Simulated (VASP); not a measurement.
Set up this calculation in VASP 6.6.1, as the native input.

- Task: single point
- Functional: PBEsol
- Potentials or basis: VASP PAW PBE potentials, release 64 (Zr_sv, H)
- Cutoff: 520 eV
- k mesh: 10 × 10 × 10
- Occupations: fermi-dirac, width 0.05 eV
- Spin: no spin polarisation
- Dipole correction: no
- Further INCAR settings: ALGO = Normal; EDIFF = 1e-07; NBANDS = 14

The structure of ZrH2 lies in POSCAR:

```
ZrH2
1.0
    0.0000000000      2.4092250000      2.4092250000
    2.4092250000      0.0000000000      2.4092250000
    2.4092250000      2.4092250000      0.0000000000
Zr H
1 2
Direct
    0.0090770000     -0.0109420000     -0.0061940000
    0.2495050000      0.2550630000      0.2503180000
    0.7577470000      0.7495650000      0.7326900000
```

This cell differs from its parent crystal: atoms moved at random.

The input as run:

INCAR

```
SYSTEM = ZrH2
  PREC = Accurate
  ENCUT = 520
  EDIFF = 1E-7
  ISMEAR = -1
  SIGMA = 0.05
  LREAL = .FALSE.
  LASPH = .TRUE.
  NELM = 100
  ALGO = Normal
  ISIF = 2
  LWAVE = .FALSE.
  LCHARG = .FALSE.
  GGA = PS
  NBANDS = 14
```

KPOINTS

```
regular mesh
0
G
  10 10 10
  0 0 0
```

Potentials or basis: VASP PAW PBE potentials, release 64 (Zr_sv, H).

Run with:

```console
$ cat potpaw_PBE.64/Zr_sv/POTCAR potpaw_PBE.64/H/POTCAR > POTCAR
$ mpirun -np 1 vasp_std > vasp.out
```

It gave:

| Quantity | Value |
| --- | --- |
| Pressure | -4.5 GPa |
| Largest force | 0.298 eV/Å |
| Band gap on the k mesh | zero (bands 7 and 8 overlap by 0.76 eV) |

Caveat: the cell differs from its parent crystal (atoms moved at random); the cell stands under tension; the PAW data sets were made with another functional, which shifts forces and pressure a little.

Wall time 86 s on 1 thread of Intel(R) Xeon(R) 6975P-C (Granite Rapids) (shared host), peak memory 0.31 GiB.
